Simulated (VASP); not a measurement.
# Yb (Fm-3m) in VASP: a series of runs

Yb is run at these levels: PBE; tasks: electric field gradients.

All numbers are computed with VASP 6.6.1; they aren't measurements. Logs are shortened: lines on timing, memory, paths and dates and some standing lists are left out, and cuts for length are marked.

**1. The cell of the first run**

It takes space group Fm-3m (No. 225, cubic). Conventional cell: a = 5.223 Å, b = 5.223 Å, c = 5.223 Å, α = 90.00°, β = 90.00°, γ = 90.00°. Within 4.9 Å of Yb (site symmetry m-3m) lie 12 Yb at 3.69 Å.

**2. Electric field gradients, PBE**

INCAR reads:

```
SYSTEM = Yb
PREC = Accurate ; ENCUT = 520
EDIFF = 1E-8 ; ISMEAR = -1
SIGMA = 0.05 ; LREAL = .FALSE.
LASPH = .TRUE. ; NELM = 60
ALGO = Normal ; ISIF = 2
LWAVE = .FALSE. ; LCHARG = .FALSE.
GGA = PE ; LEFG = .TRUE.
NBANDS = 18
```

KPOINTS reads:

```
regular mesh
0
G
  13 13 13
  0 0 0
```

POSCAR reads:

```
Yb
1.0
    0.0000000000      2.6112781245      2.6112781245
    2.6112781245      0.0000000000      2.6112781245
    2.6112781245      2.6112781245      0.0000000000
Yb
1
Direct
    0.0000000000      0.0000000000      0.0000000000
```

Potentials or basis: VASP PAW PBE potentials, release 64 (Yb).

Started as:

```bash
> cat potpaw_PBE.64/Yb/POTCAR > POTCAR
> mpirun -np 1 vasp_std > vasp.out
```

OUTCAR:

```text
SYSTEM = Yb
   PREC = Accurate
   ENCUT = 520
   EDIFF = 1E-8
   ISMEAR = -1
   LREAL = .FALSE.
   LASPH = .TRUE.
   NELM = 60
   ISIF = 2
   GGA = PE

 ion  position               nearest neighbor table
   1  0.000  0.000  0.000-

  LATTYP: Found a face centered cubic cell.
 ALAT       =     5.2225562490

  Lattice vectors:

 A1 = (   0.0000000000,   2.6112781245,   2.6112781245)
 A2 = (   2.6112781245,   0.0000000000,   2.6112781245)
 A3 = (   2.6112781245,   2.6112781245,   0.0000000000)

Analysis of symmetry for initial positions (statically):
=====================================================================
 Subroutine PRICEL returns:
 Original cell was already a primitive cell.

 Routine SETGRP: Setting up the symmetry group for a
 face centered cubic supercell.

 Subroutine GETGRP returns: Found 48 space group operations
 (whereof 48 operations were pure point group operations)
 out of a pool of 48 trial point group operations.

The static configuration has the point symmetry O_h .

Analysis of symmetry for dynamics (positions and initial velocities):
=====================================================================
 Subroutine PRICEL returns:
 Original cell was already a primitive cell.

 Routine SETGRP: Setting up the symmetry group for a
 face centered cubic supercell.

 Subroutine GETGRP returns: Found 48 space group operations
 (whereof 48 operations were pure point group operations)
 out of a pool of 48 trial point group operations.

The dynamic configuration has the point symmetry O_h .

 Subroutine INISYM returns: Found 48 space group operations
 (whereof 48 operations are pure point group operations),
 and found     1 'primitive' translations

----------------------------------------------------------------------------------------

                                     Primitive cell

  volume of cell :      35.6114

  direct lattice vectors                    reciprocal lattice vectors
     0.000000000  2.611278125  2.611278125    -0.191477114  0.191477114  0.191477114
     2.611278125  0.000000000  2.611278125     0.191477114 -0.191477114  0.191477114
     2.611278125  2.611278125  0.000000000     0.191477114  0.191477114 -0.191477114

  length of vectors
     3.692904939  3.692904939  3.692904939     0.331648091  0.331648091  0.331648091

  position of ions in fractional coordinates (direct lattice)
     0.000000000  0.000000000  0.000000000

  ion indices of the primitive-cell ions
   primitive index   ion index
                 1           1

----------------------------------------------------------------------------------------

 KPOINTS: regular mesh

Automatic generation of k-mesh.
 Grid dimensions read from file:
 generate k-points for:   13   13   13

 Generating k-lattice:

  Cartesian coordinates                     Fractional coordinates (reciprocal lattice)
    -0.014729009  0.014729009  0.014729009     0.076923077  0.000000000  0.000000000
     0.014729009 -0.014729009  0.014729009     0.000000000  0.076923077  0.000000000
     0.014729009  0.014729009 -0.014729009     0.000000000  0.000000000  0.076923077

  Length of vectors
     0.025511392  0.025511392  0.025511392

  Shift w.r.t. Gamma in fractional coordinates (k-lattice)
     0.000000000  0.000000000  0.000000000

 Subroutine IBZKPT returns following result:
 ===========================================

 Found     84 irreducible k-points:

 Following reciprocal coordinates:
            Coordinates               Weight
  0.000000  0.000000  0.000000      1.000000
  0.076923  0.000000  0.000000      8.000000
  0.153846  0.000000  0.000000      8.000000
  0.230769  0.000000  0.000000      8.000000
  0.307692  0.000000  0.000000      8.000000
  0.384615  0.000000  0.000000      8.000000
[... 16 lines left out ...]
  0.384615  0.153846  0.000000     24.000000
  0.461538  0.153846  0.000000     24.000000
 [... further k-points ...]
   k-points           NKPTS =     84   k-points in BZ     NKDIM =     84   number of bands    NBANDS=     18
   number of dos      NEDOS =    301   number of ions     NIONS =      1
   total plane-waves  NPLWV =  21952
   dimension x,y,z NGX =    28 NGY =   28 NGZ =   28
   dimension x,y,z NGXF=    56 NGYF=   56 NGZF=   56
   ions per type =               1
   NGX,Y,Z   is equivalent  to a cutoff of  12.60, 12.60, 12.60 a.u.
   NGXF,Y,Z  is equivalent  to a cutoff of  25.21, 25.21, 25.21 a.u.
 SYSTEM =  Yb
   PREC   = accura    normal or accurate (medium, high low for compatibility)
   ISTART =      0    job   : 0-new  1-cont  2-samecut
   ICHARG =      2    charge: 1-file 2-atom 10-const
   ISPIN  =      1    spin polarized calculation?
   LNONCOLLINEAR =      F non collinear calculations
   LSORBIT =      F    spin-orbit coupling
   LASPH  =      T    aspherical Exc in radial PAW
   ENCUT  =  520.0 eV  38.22 Ry    6.18 a.u.   6.87  6.87  6.87*2*pi/ulx,y,z
   NELM   =     60;   NELMIN=  2; NELMDL= -5     # of ELM steps
   EDIFF  = 0.1E-07   stopping-criterion for ELM
   LREAL  =      F    real-space projection
   EDIFFG = 0.1E-06   stopping-criterion for IOM
   NSW    =      0    number of steps for IOM
   IBRION =     -1    ionic relax: 0-MD 1-quasi-New 2-CG
   NFREE  =      0    steps in history (QN), initial steepest desc. (CG)
   ISIF   =      2    stress and relaxation
   ISYM   =      2    0-nonsym 1-usesym 2-fastsym
   POTIM  = 0.5000    time-step for ionic-motion
   TEBEG  =    0.0;   TEEND  =   0.0 temperature during run
   PSTRESS=    0.0 pullay stress
   NELECT =      24.0000    total number of electrons
   NUPDOWN=      -1.0000    fix difference up-down
   EMIN   =  10.00;   EMAX   =-10.00  energy-range for DOS
   EFERMI =   0.00;   METHOD = LEGACY
   ISMEAR =    -1;   SIGMA  =   0.05  broadening in eV -4-tet -1-fermi 0-gaus
   EFERMI_NEDOS =   21; number of points for ismear=-14 and -15
   IALGO  =     38    algorithm
   IMIX   =      4    mixing-type and parameters
     AMIX     =   0.40;   BMIX     =  1.00
     AMIX_MAG =   1.60;   BMIX_MAG =  1.00
  volume/ion in A,a.u.               =      35.61       240.32
  Fermi-wavevector in a.u.,A,eV,Ry     =   1.435320  2.712362 28.029960  2.060144
  Thomas-Fermi vector in A             =   2.554632
   LORBIT       =      0    0 simple, 1 ext, 2 COOP (PROOUT), +10 PAW based schemes
   GGA     = PE    functional components
   LHFCALC =     F    Hartree Fock is set to
   AEXX    =    0.0000 exact exchange contribution
   IVDW    =     0    specifies the selected vdW correction
   LEPSILON=     F    determine dielectric tensor
   LRPA    =     F    only Hartree local field effects (RPA)
 non-spin polarized calculation
  energy-cutoff  :      520.00
  volume of cell :       35.61
 maximum number of plane-waves:       972
   NGX = 13   NGY = 13   NGZ = 13

 number of electron      24.0000013 magnetization

 Free energy of the ion-electron system (eV)
  ---------------------------------------------------
  ext. energy  EPLUGINS =         0.00000000
  ---------------------------------------------------
  free energy    TOTEN  =        -3.57199010 eV

  energy without entropy =       -3.55960151  energy(sigma->0) =       -3.56579580

 E-fermi :   1.6387     XC(G=0):  -9.4816

 val. band max:        1.6108675945   @ k =  -0.3077   0.3846   0.1538
 cond. band min:       1.6473745020   @ k =  -0.3846   0.3077   0.0769
 fundamental gap:      0.0365069075
 Fermi energy:         1.6387020362

 k-point     1 :       0.0000    0.0000    0.0000
  band No.  band energies     occupation
      1     -50.1028      2.00000
      2     -22.2852      2.00000
      3     -22.2852      2.00000
      4     -22.2852      2.00000
      5      -3.5739      2.00000
      6       1.1406      1.99991
[... 10 lines left out ...]
     17       6.6281      0.00000
     18      11.1634      0.00000

 k-point     2 :       0.0769    0.0000    0.0000
  band No.  band energies     occupation
      1     -50.1018      2.00000
      2     -22.3061      2.00000
      3     -22.2880      2.00000
      4     -22.2880      2.00000
      5      -3.4350      2.00000
      6       1.1419      1.99990
[... 10 lines left out ...]
     17       6.5403      0.00000
     18      11.5006      0.00000
[... 442 lines left out ...]
 k-point    24 :       0.4615    0.1538    0.0000
  band No.  band energies     occupation
      1     -50.0851      2.00000
      2     -22.5907      2.00000
      3     -22.3710      2.00000
      4     -22.3509      2.00000
      5      -0.2039      2.00000
      6       1.1793      1.99980
[... 10 lines left out ...]
     17       8.2640      0.00000
     18       9.1643      0.00000

 [... further k-points ...]

------------------------ aborting loop because EDIFF is reached ----------------------------------------

  FORCE on cell =-STRESS in cart. coord.  units (eV):
  Direction    XX          YY          ZZ          XY          YZ          ZX
  --------------------------------------------------------------------------------------
  -------------------------------------------------------------------------------------
  Total       -0.0483633     -0.0483633     -0.0483633     -0.0000000      0.0000000     -0.0000000
  in kB       -2.1758915     -2.1758915     -2.1758915     -0.0000000      0.0000000     -0.0000000
  external PRESSURE =      -2.1758915 kB  Pullay stress =       0.0000000 kB

 VOLUME and BASIS-vectors are now :
 -----------------------------------------------------------------------------
  energy-cutoff  :      520.00
  volume of cell :       35.61
      direct lattice vectors                 reciprocal lattice vectors
     0.000000000  2.611278125  2.611278125    -0.191477114  0.191477114  0.191477114
     2.611278125  0.000000000  2.611278125     0.191477114 -0.191477114  0.191477114
     2.611278125  2.611278125  0.000000000     0.191477114  0.191477114 -0.191477114

 POSITION                                       TOTAL-FORCE (eV/Angst)
 -----------------------------------------------------------------------------------
      0.00000      0.00000      0.00000         0.000000      0.000000      0.000000
 -----------------------------------------------------------------------------------
    total drift:                               -0.000000     -0.000000     -0.000000

  FREE ENERGIE OF THE ION-ELECTRON SYSTEM (eV)
  ---------------------------------------------------
  free  energy   TOTEN  =        -3.5719900966 eV

  energy  without entropy=       -3.5596015082  energy(sigma->0) =       -3.56579580

 Electric field gradients (V/A^2)
---------------------------------------------------------------------
 ion       V_xx      V_yy      V_zz      V_xy      V_xz      V_yz
---------------------------------------------------------------------
   1      -0.000    -0.000    -0.000     0.003     0.003     0.003
---------------------------------------------------------------------

 Electric field gradients after diagonalization (V/A^2)
 (convention: |V_zz| > |V_xx| > |V_yy|)
----------------------------------------------------------------------
 ion       V_xx      V_yy      V_zz     asymmetry (V_yy - V_xx)/ V_zz
----------------------------------------------------------------------
   1      -0.003    -0.003     0.006       0.000
----------------------------------------------------------------------

           NMR quadrupolar parameters

 Cq : quadrupolar parameter    Cq=e*Q*V_zz/h
 eta: asymmetry parameters     (V_yy - V_xx)/ V_zz
 Q  : nuclear electric quadrupole moment in mb (millibarn)
----------------------------------------------------------------------
 ion       Cq(MHz)       eta       Q (mb)
----------------------------------------------------------------------
   1       0.000       0.000       1.000
----------------------------------------------------------------------
```

Run time: 2.2 min. Hardware: 1 thread of Intel Xeon Platinum 8259CL at 2.50GHz (Skylake/Cascade Lake), shared host; peak memory 0.2 GiB.

What came out:

| Item | Value |
| --- | --- |
| Free energy | -3.5720 eV |
| Pressure | -0.2 GPa |
| Band gap on the k mesh | 0.04 eV, indirect (least direct gap 0.16 eV) |

Levels at points of the mesh, in eV from the valence-band top:
```csv
k point,band 9,band 10,band 11,band 12,band 13,band 14,band 15,band 16
"(0.00, 0.00, 0.00)",-0.37,-0.28,-0.28,-0.28,2.87,2.87,2.87,5.02
```

Caveat: without QUAD_EFG the Cq values of the log hold for a quadrupole moment of 1 mb, not for the nuclei; spin-orbit coupling is left out, which moves the levels of the heavy elements.

**3. Electric field gradients, PBE (volume scaled by 1.02)**

INCAR reads:

```
ALGO = Normal
EDIFF = 1E-8
ENCUT = 520
GGA = PE
ISIF = 2
ISMEAR = -1
LASPH = True
LCHARG = False
LEFG = True
LREAL = False
LWAVE = False
NBANDS = 18
NELM = 100
PREC = Accurate
SIGMA = 0.05
```

KPOINTS reads:

```
k-points
0
Gamma
  13 13 13
```

POSCAR reads:

```
Yb
1.0
    0.0000000000      2.6285718611      2.6285718611
    2.6285718611      0.0000000000      2.6285718611
    2.6285718611      2.6285718611      0.0000000000
Yb
1
Direct
    0.0000000000      0.0000000000      0.0000000000
```

Potentials or basis: VASP PAW PBE potentials, release 64 (Yb).

Started as:

```bash
> cat potpaw_PBE.64/Yb/POTCAR > POTCAR
> mpirun -np 1 vasp_std > vasp.out
```

OUTCAR:

```text
EDIFF = 1E-8
   ENCUT = 520
   GGA = PE
   ISIF = 2
   ISMEAR = -1
   LASPH = True
   LREAL = False
   NELM = 100
   PREC = Accurate

 ion  position               nearest neighbor table
   1  0.000  0.000  0.000-

  LATTYP: Found a face centered cubic cell.
 ALAT       =     5.2571437222

  Lattice vectors:

 A1 = (   0.0000000000,   2.6285718611,   2.6285718611)
 A2 = (   2.6285718611,   0.0000000000,   2.6285718611)
 A3 = (   2.6285718611,   2.6285718611,   0.0000000000)

Analysis of symmetry for initial positions (statically):
=====================================================================
 Subroutine PRICEL returns:
 Original cell was already a primitive cell.

 Routine SETGRP: Setting up the symmetry group for a
 face centered cubic supercell.

[... 683 lines left out ...]
  in kB       -6.1688269     -6.1688269     -6.1688269      0.0000000     -0.0000000      0.0000000
  external PRESSURE =      -6.1688269 kB  Pullay stress =       0.0000000 kB

 VOLUME and BASIS-vectors are now :
 -----------------------------------------------------------------------------
  energy-cutoff  :      520.00
  volume of cell :       36.32
      direct lattice vectors                 reciprocal lattice vectors
     0.000000000  2.628571861  2.628571861    -0.190217360  0.190217360  0.190217360
     2.628571861  0.000000000  2.628571861     0.190217360 -0.190217360  0.190217360
     2.628571861  2.628571861  0.000000000     0.190217360  0.190217360 -0.190217360

 POSITION                                       TOTAL-FORCE (eV/Angst)
 -----------------------------------------------------------------------------------
      0.00000      0.00000      0.00000         0.000000      0.000000      0.000000
 -----------------------------------------------------------------------------------
    total drift:                               -0.000000     -0.000000     -0.000000

  FREE ENERGIE OF THE ION-ELECTRON SYSTEM (eV)
  ---------------------------------------------------
  free  energy   TOTEN  =        -3.5704752618 eV

  energy  without entropy=       -3.5578457214  energy(sigma->0) =       -3.56416049

 Electric field gradients (V/A^2)
---------------------------------------------------------------------
 ion       V_xx      V_yy      V_zz      V_xy      V_xz      V_yz
---------------------------------------------------------------------
   1      -0.000    -0.000     0.000     0.002     0.002     0.002
---------------------------------------------------------------------

 Electric field gradients after diagonalization (V/A^2)
 (convention: |V_zz| > |V_xx| > |V_yy|)
----------------------------------------------------------------------
 ion       V_xx      V_yy      V_zz     asymmetry (V_yy - V_xx)/ V_zz
----------------------------------------------------------------------
   1      -0.002    -0.002     0.004       0.000
----------------------------------------------------------------------

           NMR quadrupolar parameters

 Cq : quadrupolar parameter    Cq=e*Q*V_zz/h
 eta: asymmetry parameters     (V_yy - V_xx)/ V_zz
 Q  : nuclear electric quadrupole moment in mb (millibarn)
----------------------------------------------------------------------
 ion       Cq(MHz)       eta       Q (mb)
----------------------------------------------------------------------
   1       0.000       0.000       1.000
----------------------------------------------------------------------
```

It took 2.5 min on 1 thread of Intel Xeon Platinum 8259CL at 2.50GHz (Skylake/Cascade Lake), shared host; peak memory 0.21 GiB.

What came out:

```yaml
Free_energy: -3.5705 eV
Pressure: -0.6 GPa
Band_gap_on_the_k_mesh: 0.03 eV, indirect (least direct gap 0.16 eV)
```

Caveat: without QUAD_EFG the Cq values of the log hold for a quadrupole moment of 1 mb, not for the nuclei; spin-orbit coupling is left out, which moves the levels of the heavy elements. Spin polarisation is off, so any magnetic state and its effect on volume and gap are missing.

(Part 1 of 2 ends here.)
